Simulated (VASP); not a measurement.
# BN: single point with PBE

The system is BN.

```
CELL_PARAMETERS angstrom
0.00000 1.74583 1.74583
1.74583 0.00000 1.74583
1.74583 1.74583 0.00000
ATOMIC_POSITIONS crystal
B 0.00000 0.00000 0.00000
N 0.50000 0.50000 0.50000
```

```
Program             : VASP 6.6.1
Task                : single point
Functional          : PBE
Potentials or basis : VASP PAW PBE potentials, release 64 (B, N)
Cutoff              : 600 eV
k mesh              : 12 × 12 × 12
Occupations         : gaussian, width 0.01 eV
Spin                : no spin polarisation
```

```
Pressure               : 3.6 GPa
Band gap on the k mesh : 1.20 eV, indirect (least direct gap 5.85 eV)
```

Levels at points of the mesh, in eV from the valence-band top:
```tsv
k point	band 1	band 2	band 3	band 4	band 5	band 6	band 7	band 8
(0.00, 0.00, 0.00)	-22.56	-0.93	-0.93	-0.93	9.17	12.04	12.04	12.04
(0.50, 0.00, 0.00)	-17.37	-12.64	-0.69	-0.69	5.16	5.16	7.21	13.68
(0.50, 0.50, 0.00)	-14.54	-11.96	-5.69	-5.69	1.20	8.78	14.60	14.60
```

Wall time 5 s on 1 thread of Intel(R) Xeon(R) 6975P-C (Granite Rapids), with other jobs on the host, peak memory 0.12 GiB.

A k mesh can miss the band edges. PBE gaps usually lie below the measured ones, often by a third to a half.
